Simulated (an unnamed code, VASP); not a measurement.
# One calculation of Se, two programs

```
CELL_PARAMETERS angstrom
3.43179 0.00000 0.00000
-1.71590 2.97202 0.00000
0.00000 0.00000 11.06820
ATOMIC_POSITIONS crystal
Se 0.00000 0.00000 0.00000
Se 0.00000 0.00000 0.50000
Se 0.33333 0.66667 0.75000
Se 0.66667 0.33333 0.25000
```

Alike in both runs: task relaxation of cell and atoms; functional r2SCAN; k mesh 6 × 6 × 2; occupations gaussian, width 0.1 eV; no spin polarisation.

|  | VASP | unnamed code |
| --- | --- | --- |
| version | VASP 6.6.1 | unnamed code |
| potentials or method | VASP PAW PBE potentials, release 64 (Se), cutoff 600 eV | scalar-relativistic, plane waves, PAW |
| valence electrons in the cell | 24 | 64 |

The unnamed code gave:

```
gap on the k mesh at the Fermi level, each at its own relaxed structure (eV) : none
relaxed volume (Å³/atom)                                                     : 22.22
relaxed cell length with the largest relative difference (Å)                 : 7.370
```

Q: Which values does VASP return?

A: gap on the k mesh at the Fermi level, each at its own relaxed structure (eV): none; relaxed volume (Å³/atom): 22.22; relaxed cell length with the largest relative difference (Å): 7.344.

VASP's potentials were made for PBE, not for r2SCAN. A gap of «none» marks a metal or a gap that the smearing closes. VASP's potentials hold 24 valence electrons a cell and the unnamed code's 64, so a difference there can come from the potentials and not from the codes.

Noted on VASP's run: the volume moved by over 15 %.
